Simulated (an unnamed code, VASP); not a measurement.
# One calculation of KF, two programs

```xyz
2
Lattice="0.0000 2.7105 3.0155 2.8054 0.0000 3.0155 2.8054 2.7105 0.0000" Properties=species:S:1:pos:R:3 pbc="T T T"
K     0.0000    0.0000    0.0000
F     2.8054    2.7105    3.0155
```

Change from the starting cell: normal strain along x +0.0350, normal strain along z +0.1125.

Alike in both runs: task single point; functional PBE; k mesh 8 × 8 × 8; occupations gaussian, width 0.05 eV; no spin polarisation.

```csv
,VASP,unnamed code
version,VASP 6.6.1,unnamed code
potentials or method,"VASP PAW PBE potentials, release 64 (K_sv, F)","scalar-relativistic, plane waves, PAW"
plane-wave cutoff (eV),520,520
valence electrons in the cell,16,16
```

The unnamed code gave:

| Item | Value |
| --- | --- |
| gap on the k mesh at the Fermi level (eV) | 5.26 |
| least direct gap on the mesh (eV) | 5.26 |
| pressure (GPa) | -2.5 |
| traceless stress, the component that is largest in VASP (GPa) | 0.84 |

What did VASP give for the same quantities?

gap on the k mesh at the Fermi level (eV): 5.25; least direct gap on the mesh (eV): 5.25; pressure (GPa): -2.6; traceless stress, the component that is largest in VASP (GPa): 0.89.

Cost of the runs:

- unnamed code: 2 s of wall time on 1 thread of an Intel Xeon 6975P-C (Granite Rapids), started by `dft run input.yaml --threads 1 --pin off --max-ram 2048MiB --backend cpu --events-out ev --progress --plain --runs-dir out`.

Each time is that of a single run on a host shared with other jobs, which can slow it. A run may also have computed things that aren't shown. The unnamed code was a development build. These times show the scale of the cost.
